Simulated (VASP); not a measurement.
# TiSi16 (a cell with a defect) in VASP: further runs, part 3 of 3

VASP 6.6.1. The steps go on from the part before.

**4. Single point, PBEsol**

File INCAR:

```
SYSTEM = TiSi16
PREC = Accurate ; ENCUT = 520
EDIFF = 1E-7 ; ISMEAR = -1
SIGMA = 0.02 ; LREAL = Auto
LASPH = .TRUE. ; NELM = 60
ALGO = Normal ; ISIF = 2
LWAVE = .FALSE. ; LCHARG = .FALSE.
GGA = PS ; NBANDS = 52
```

File KPOINTS:

```
regular mesh
0
G
  2 2 2
  0 0 0
```

File POSCAR:

```
TiSi16
1.0
    0.0000000000      5.4300000000      5.4300000000
    5.4300000000      0.0000000000      5.4300000000
    5.4300000000      5.4300000000      0.0000000000
Si Ti
16 1
Direct
   -0.0007743094     -0.0105921731     -0.0010135359
    0.1420405157      0.0740467772      0.1416399632
   -0.0004098527     -0.0115978821      0.5118790976
    0.1074913444      0.1412607735      0.6250051565
    0.0176169429      0.4475079190      0.0172926335
    0.1151035912      0.6163654696      0.1154118785
   -0.0358686924      0.5155173112      0.5095143646
    0.1155535912      0.6153176796      0.6526220994
    0.5124244936     -0.0126079190     -0.0002965009
    0.6253346225      0.1399114180      0.1079788214
    0.4823231123      0.0521809392      0.4821216390
    0.6257367403      0.1388046961      0.6259444751
    0.5093470534      0.5140105893     -0.0348958564
    0.6526436464      0.6141458564      0.1162731123
    0.5099688766      0.5127379374      0.5108780847
    0.6049516575      0.6809616022      0.6062754144
    0.3411570902      0.4744071823      0.3416237569
```

Potentials or basis: VASP PAW PBE potentials, release 64 (Si, Ti_sv).

Command:

```bash
> cat potpaw_PBE.64/Si/POTCAR potpaw_PBE.64/Ti_sv/POTCAR > POTCAR
> mpirun -np 1 vasp_std > vasp.out
```

OUTCAR:

```text
SYSTEM = TiSi16
   PREC = Accurate
   ENCUT = 520
   EDIFF = 1E-7
   ISMEAR = -1
   LREAL = Auto
   LASPH = .TRUE.
   NELM = 60
   ISIF = 2
   GGA = PS

 ion  position               nearest neighbor table
   1  0.999  0.989  0.999-   2 2.33   6 2.34  10 2.35   4 2.35
   2  0.142  0.074  0.142-   1 2.33   3 2.33   9 2.34   5 2.34
   3  1.000  0.988  0.512-   2 2.33   8 2.34  12 2.35   4 2.35
   4  0.107  0.141  0.625-   7 2.35   3 2.35   1 2.35  11 2.36
   5  0.018  0.448  0.017-   6 2.31   8 2.31  14 2.31   2 2.34
   6  0.115  0.616  0.115-   5 2.31   1 2.34   7 2.48  13 2.48  17 2.54
   7  0.964  0.516  0.510-  16 2.27   4 2.35  17 2.43   6 2.48   8 2.48
   8  0.116  0.615  0.653-   5 2.31   3 2.34  15 2.48   7 2.48  17 2.54
   9  0.512  0.987  1.000-   2 2.34  14 2.34  12 2.35  10 2.35
  10  0.625  0.140  0.108-  13 2.35   9 2.35   1 2.35  11 2.36
  11  0.482  0.052  0.482-  16 2.33  12 2.36  10 2.36   4 2.36  17 2.65
  12  0.626  0.139  0.626-  15 2.35   9 2.35   3 2.35  11 2.36
  13  0.509  0.514  0.965-  16 2.27  10 2.35  17 2.43   6 2.48  14 2.48
  14  0.653  0.614  0.116-   5 2.31   9 2.34  15 2.48  13 2.48  17 2.54
  15  0.510  0.513  0.511-  16 2.27  12 2.35  17 2.43   8 2.48  14 2.48
  16  0.605  0.681  0.606-  15 2.27  13 2.27   7 2.27  11 2.33
  17  0.341  0.474  0.342-  13 2.43   7 2.43  15 2.43  14 2.54   8 2.54   6 2.54  11 2.65

  LATTYP: Found a face centered cubic cell.
 ALAT       =    10.8600000000

  Lattice vectors:

 A1 = (   0.0000000000,   5.4300000000,   5.4300000000)
 A2 = (   5.4300000000,   0.0000000000,   5.4300000000)
 A3 = (   5.4300000000,   5.4300000000,   0.0000000000)

Analysis of symmetry for initial positions (statically):
=====================================================================
 Subroutine PRICEL returns:
 Original cell was already a primitive cell.

 Routine SETGRP: Setting up the symmetry group for a
 face centered cubic supercell.

 Subroutine GETGRP returns: Found  1 space group operations
 (whereof  1 operations were pure point group operations)
 out of a pool of 48 trial point group operations.

The static configuration has the point symmetry C_1 .

Analysis of symmetry for dynamics (positions and initial velocities):
=====================================================================
 Subroutine PRICEL returns:
 Original cell was already a primitive cell.

 Routine SETGRP: Setting up the symmetry group for a
 face centered cubic supercell.

 Subroutine GETGRP returns: Found  1 space group operations
 (whereof  1 operations were pure point group operations)
 out of a pool of 48 trial point group operations.

The dynamic configuration has the point symmetry C_1 .

 Subroutine INISYM returns: Found  1 space group operations
 (whereof  1 operations are pure point group operations),
 and found     1 'primitive' translations

----------------------------------------------------------------------------------------

                                     Primitive cell

  volume of cell :     320.2060

  direct lattice vectors                    reciprocal lattice vectors
[... 75 lines left out ...]
  0.500000  0.000000  0.000000      1.000000
  0.000000  0.500000  0.000000      1.000000
  0.000000  0.000000  0.500000      1.000000
  0.500000  0.500000  0.500000      1.000000
  0.500000  0.500000  0.000000      1.000000
  0.000000  0.500000  0.500000      1.000000
  0.500000  0.000000  0.500000      1.000000
   k-points           NKPTS =      8   k-points in BZ     NKDIM =      8   number of bands    NBANDS=     52
   number of dos      NEDOS =    301   number of ions     NIONS =     17
   total plane-waves  NPLWV = 216000
   dimension x,y,z NGX =    60 NGY =   60 NGZ =   60
   dimension x,y,z NGXF=   120 NGYF=  120 NGZF=  120
   ions per type =              16   1
   NGX,Y,Z   is equivalent  to a cutoff of  12.99, 12.99, 12.99 a.u.
   NGXF,Y,Z  is equivalent  to a cutoff of  25.98, 25.98, 25.98 a.u.
 SYSTEM =  TiSi16
   PREC   = accura    normal or accurate (medium, high low for compatibility)
   ISTART =      0    job   : 0-new  1-cont  2-samecut
   ICHARG =      2    charge: 1-file 2-atom 10-const
   ISPIN  =      1    spin polarized calculation?
   LNONCOLLINEAR =      F non collinear calculations
   LSORBIT =      F    spin-orbit coupling
   LASPH  =      T    aspherical Exc in radial PAW
   ENCUT  =  520.0 eV  38.22 Ry    6.18 a.u.  14.28 14.28 14.28*2*pi/ulx,y,z
   NELM   =     60;   NELMIN=  2; NELMDL= -5     # of ELM steps
   EDIFF  = 0.1E-06   stopping-criterion for ELM
   LREAL  =      T    real-space projection
   EDIFFG = 0.1E-05   stopping-criterion for IOM
   NSW    =      0    number of steps for IOM
   IBRION =     -1    ionic relax: 0-MD 1-quasi-New 2-CG
   NFREE  =      0    steps in history (QN), initial steepest desc. (CG)
   ISIF   =      2    stress and relaxation
   ISYM   =      2    0-nonsym 1-usesym 2-fastsym
   POTIM  = 0.5000    time-step for ionic-motion
   TEBEG  =    0.0;   TEEND  =   0.0 temperature during run
   PSTRESS=    0.0 pullay stress
   NELECT =      76.0000    total number of electrons
   NUPDOWN=      -1.0000    fix difference up-down
   EMIN   =  10.00;   EMAX   =-10.00  energy-range for DOS
   EFERMI =   0.00;   METHOD = LEGACY
   ISMEAR =    -1;   SIGMA  =   0.02  broadening in eV -4-tet -1-fermi 0-gaus
   EFERMI_NEDOS =   21; number of points for ismear=-14 and -15
   IALGO  =     38    algorithm
   IMIX   =      4    mixing-type and parameters
     AMIX     =   0.40;   BMIX     =  1.00
     AMIX_MAG =   1.60;   BMIX_MAG =  1.00
  volume/ion in A,a.u.               =      18.84       127.11
  Fermi-wavevector in a.u.,A,eV,Ry     =   1.013607  1.915439 13.978610  1.027399
  Thomas-Fermi vector in A             =   2.146786
   LORBIT       =      0    0 simple, 1 ext, 2 COOP (PROOUT), +10 PAW based schemes
   GGA     = PS    functional components
   LHFCALC =     F    Hartree Fock is set to
   AEXX    =    0.0000 exact exchange contribution
   IVDW    =     0    specifies the selected vdW correction
   LEPSILON=     F    determine dielectric tensor
   LRPA    =     F    only Hartree local field effects (RPA)
 non-spin polarized calculation
  energy-cutoff  :      520.00
  volume of cell :      320.21
 maximum number of plane-waves:      8646
 NGX is ok and might be reduce to    60

 number of electron      75.9999999 magnetization

 Free energy of the ion-electron system (eV)
  ---------------------------------------------------
  ext. energy  EPLUGINS =         0.00000000
  ---------------------------------------------------
  free energy    TOTEN  =       -97.32439200 eV

  energy without entropy =      -97.30329198  energy(sigma->0) =      -97.31384199

 E-fermi :   6.7849     XC(G=0):  -9.8949

 val. band max:        6.7769305399   @ k =   0.5000   0.5000   0.5000
 cond. band min:       6.8190768291   @ k =   0.5000   0.0000   0.5000
 fundamental gap:      0.0421462891
 Fermi energy:         6.7849254644

 k-point     1 :       0.0000    0.0000    0.0000
  band No.  band energies     occupation
      1     -49.8434      2.00000
      2     -26.3907      2.00000
      3     -26.2682      2.00000
      4     -26.2671      2.00000
      5      -5.7483      2.00000
      6      -3.5323      2.00000
[... 413 lines left out ...]
     49       9.7868      0.00000
     50      10.3720      0.00000
 [bands above 50 left out]

------------------------ aborting loop because EDIFF is reached ----------------------------------------

  FORCE on cell =-STRESS in cart. coord.  units (eV):
  Direction    XX          YY          ZZ          XY          YZ          ZX
  --------------------------------------------------------------------------------------
  -------------------------------------------------------------------------------------
  Total        4.5359160      4.4895323      4.6082058      1.1853075      1.1110398     -1.0851074
  in kB       22.6958315     22.4637470     23.0575397      5.9307844      5.5591799     -5.4294250
  external PRESSURE =      22.7390394 kB  Pullay stress =       0.0000000 kB

 VOLUME and BASIS-vectors are now :
 -----------------------------------------------------------------------------
  energy-cutoff  :      520.00
  volume of cell :      320.21
      direct lattice vectors                 reciprocal lattice vectors
     0.000000000  5.430000000  5.430000000    -0.092081031  0.092081031  0.092081031
     5.430000000  0.000000000  5.430000000     0.092081031 -0.092081031  0.092081031
     5.430000000  5.430000000  0.000000000     0.092081031  0.092081031 -0.092081031

 POSITION                                       TOTAL-FORCE (eV/Angst)
 -----------------------------------------------------------------------------------
     10.79698     10.85029     10.79828         0.092090     -0.035305      0.096539
      1.17118      1.54039      1.17335         0.130910     -0.127310      0.131856
      8.14653      8.20728     10.79480         0.037505     -0.094019      0.097003
      4.16082      3.97746      1.35072         0.070277     -0.065895      0.041627
      2.52387      0.18956      2.52563         0.079021     -0.080754      0.076252
      3.97355      1.25170      3.97188         0.104711      0.039171      0.102916
[... 9 lines left out ...]
      6.98970      6.57696      6.98251         0.064900     -0.066543      0.066722
      4.43105      3.70750      4.42851        -1.143551      1.142743     -1.171755
 -----------------------------------------------------------------------------------
    total drift:                                0.012171      0.001421      0.016646

  FREE ENERGIE OF THE ION-ELECTRON SYSTEM (eV)
  ---------------------------------------------------
  free  energy   TOTEN  =       -97.3243919985 eV

  energy  without entropy=      -97.3032919805  energy(sigma->0) =      -97.31384199
```

It took 5.3 min on 1 thread of Intel Xeon Platinum 8259CL at 2.50GHz (Skylake/Cascade Lake), shared host; peak memory 0.49 GiB.

What came out:

| Item | Value |
| --- | --- |
| Free energy | -97.3244 eV |
| Pressure | 2.3 GPa |
| Largest force | 1.997 eV/Å |
| Band gap on the k mesh | zero (bands 38 and 39 overlap by 0.30 eV) |

Forces in eV/Å, atoms in the order of the input:
```
Si   0.092 -0.035  0.097
Si   0.131 -0.127  0.132
Si   0.038 -0.094  0.097
Si   0.070 -0.066  0.042
Si   0.079 -0.081  0.076
Si   0.105  0.039  0.103
Si   0.093 -0.090  0.121
Si  -0.045 -0.110  0.103
Si   0.093 -0.095  0.036
Si   0.041 -0.073  0.075
Si   0.001  0.005 -0.006
Si   0.074 -0.038  0.074
Si   0.108 -0.094  0.099
Si   0.105 -0.110 -0.041
Si   0.094 -0.106  0.098
Si   0.065 -0.067  0.067
Ti  -1.144  1.143 -1.172
```

Stress tensor (GPa, compression positive):
```
 2.27  0.59 -0.54
 0.59  2.25  0.56
-0.54  0.56  2.31
```

Caveat: the k points lie up to 0.50 Å⁻¹ apart; the PAW data sets were made with another functional, which shifts forces and pressure a little.

**5. Single point, PBEsol**

File INCAR:

```
SYSTEM = TiSi16
  ALGO = Normal
  EDIFF = 1E-6
  ENCUT = 520
  GGA = PS
  ISIF = 2
  ISMEAR = -1
  LASPH = .TRUE.
  LCHARG = .TRUE.
  LELF = .TRUE.
  LREAL = Auto
  LVHAR = .TRUE.
  LWAVE = .FALSE.
  NBANDS = 52
  NELM = 80
  PREC = Accurate
  SIGMA = 0.02
```

File KPOINTS:

```
k-points
0
G
  2 2 2
  0 0 0
```

File POSCAR:

```
TiSi16
1.0
    0.0000000000      5.4300000000      5.4300000000
    5.4300000000      0.0000000000      5.4300000000
    5.4300000000      5.4300000000      0.0000000000
Si Ti
16 1
Direct
   -0.0011089319     -0.0051739411     -0.0011269797
    0.1361573665      0.0908094843      0.1360332413
   -0.0007918969     -0.0058128913      0.5064267035
    0.1097924494      0.1381362799      0.6252771639
    0.0121975138      0.4626258748      0.0122569982
    0.1174243094      0.6203968692      0.1179709024
   -0.0232349908      0.5172867403      0.5020762431
    0.1180202578      0.6197088398      0.6433182320
    0.5065941068     -0.0065174954     -0.0005320442
    0.6252899632      0.1372958564      0.1103639963
    0.4926841621      0.0208136280      0.4926917127
    0.6257704420      0.1367262431      0.6260150092
    0.5016761510      0.5161420810     -0.0222297422
    0.6431797422      0.6189351750      0.1187488029
    0.5027852670      0.5150701657      0.5037158379
    0.6127155617      0.6589428177      0.6138741252
    0.3646581952      0.4036460405      0.3654211786
```

Command:

```bash
> cat potpaw_PBE.64/Si/POTCAR potpaw_PBE.64/Ti_sv/POTCAR > POTCAR
> mpirun -np 1 vasp_std > vasp.out
```

Wall time 4.3 min (1 thread of Intel Xeon Platinum 8259CL at 2.50GHz (Skylake/Cascade Lake), shared host); peak memory 0.49 GiB.

Results (log left out):

```yaml
Free_energy: -98.2050 eV
Pressure: 1.8 GPa
Largest_force: 0.476 eV/Å
Band_gap_on_the_k_mesh: zero (bands 38 and 39 overlap by 0.32 eV)
```

Forces in eV/Å, atoms in the order of the input:
```
Si   0.051 -0.019  0.049
Si   0.088 -0.092  0.087
Si   0.014 -0.053  0.051
Si  -0.012  0.014  0.012
Si   0.076 -0.080  0.076
Si   0.054  0.022  0.056
Si  -0.004  0.017  0.115
Si  -0.025 -0.059  0.054
Si   0.053 -0.053  0.017
Si   0.014  0.005 -0.007
Si  -0.111  0.118 -0.121
Si  -0.005 -0.016 -0.009
Si   0.116  0.013  0.002
Si   0.056 -0.065 -0.025
Si  -0.003 -0.116  0.001
Si  -0.088  0.086 -0.084
Ti  -0.274  0.277 -0.274
```

Levels at points of the mesh, in eV from the Fermi level:
```tsv
k point	band 33	band 34	band 35	band 36	band 37	band 38	band 39	band 40	band 41	band 42
(0.00, 0.00, 0.00)	-1.52	-0.96	-0.94	-0.94	-0.44	-0.31	-0.30	-0.05	-0.04	0.23
(0.50, 0.00, 0.00)	-1.87	-1.83	-1.28	-1.23	-0.20	0.01	0.26	0.39	0.53	0.77
(0.00, 0.50, 0.00)	-1.89	-1.88	-1.25	-1.25	-0.33	-0.08	-0.07	0.56	0.56	0.91
(0.00, 0.00, 0.50)	-1.87	-1.84	-1.28	-1.23	-0.20	0.01	0.26	0.39	0.53	0.78
(0.50, 0.50, 0.50)	-1.87	-1.84	-1.28	-1.23	-0.20	0.01	0.26	0.39	0.53	0.77
(0.50, 0.50, 0.00)	-2.33	-1.91	-1.87	-1.74	-0.62	0.02	0.56	0.71	1.12	1.35
(0.00, 0.50, 0.50)	-2.33	-1.91	-1.87	-1.74	-0.62	0.01	0.56	0.71	1.12	1.35
(0.50, 0.00, 0.50)	-2.32	-1.91	-1.87	-1.73	-0.62	0.01	0.56	0.70	1.12	1.35
```

Caveat: the k points lie up to 0.50 Å⁻¹ apart; the PAW data sets were made with another functional, which shifts forces and pressure a little.

**6. The runs side by side**

```csv
cell,gap on the mesh (eV),pressure (GPa),largest force (eV/Å)
"as given, atomic positions A",none,1.8,0.50
"as given, atomic positions B",none,2.3,2.00
"as given, atomic positions C",none,2.3,2.00
"as given, atomic positions D",none,1.8,0.48
```

Alike in all rows: task single point; level PBEsol; potentials or basis VASP PAW PBE potentials, release 64 (Si, Ti_sv); no spin polarisation; k mesh 2 × 2 × 2; cutoff (eV) 520; smearing fermi-dirac 0.02 eV.

Caveats: all runs use coarse meshes; the PAW data sets were made with another functional, which shifts forces and pressure a little.

Total energies depend on the potentials used, so only differences within one code and one set of settings carry meaning.

The gap in the log of VASP goes by the Fermi energy; the results here count the filled bands.